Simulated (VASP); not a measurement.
Here is a VASP 6.6.1 calculation.

Contents of INCAR:

```
  ALGO = Normal
  EDIFF = 1E-6
  ENCUT = 600
  GGA = PE
  GGA_COMPAT = F
  ISIF = 2
  ISMEAR = 0
  LASPH = T
  LCHARG = T
  LELF = T
  LREAL = F
  LVHAR = T
  LWAVE = F
  NBANDS = 21
  NELM = 120
  PREC = Accurate
  SIGMA = 0.1
```

KPOINTS

```
k-points
0
Gamma
  6 6 2
```

The input POSCAR:

```
AlB2N3
1.0
    3.0788343700      0.0000000000      0.0000000000
   -1.5394171900      2.6663487800      0.0000000000
    0.0000000000      0.0000000000      7.5415732200
Al B N
1 2 3
Direct
    0.6666666700      0.3333333300      0.3333333300
    0.0000000000      0.0000000000      0.0000000000
    0.3333333300      0.6666666700      0.6666666700
    0.6666666700      0.3333333300      0.0833333300
    0.3333333300      0.6666666700      0.4166666700
    0.0000000000      0.0000000000      0.7500000000
```

Potentials or basis: VASP PAW PBE potentials, release 64 (Al, B, N).

Command:

```bash
$ cat potpaw_PBE.64/Al/POTCAR potpaw_PBE.64/B/POTCAR potpaw_PBE.64/N/POTCAR > POTCAR
$ mpirun -np 1 vasp_std > vasp.out
```

Problem. What does it give for the band gap on the k mesh?

Solution. 2.89 eV.

Problem. Estimate the pressure.

Solution. -44.3 GPa.

Problem. What does it give for the largest force?

Solution. 3.003 eV/Å.

Stress tensor (GPa, compression positive):
```
-43.84   0.00   0.00
  0.00 -43.84   0.00
  0.00   0.00 -45.22
```

Caveat: the cell stands under tension; forces of over 1 eV/Å act on the atoms, so gaps and moduli don't describe the material at rest.

The PBE single point behind this (6 atoms in its input) took 39 s of wall time on one MPI rank of Intel Xeon 8481C. The host was shared with other jobs, which can slow a run.
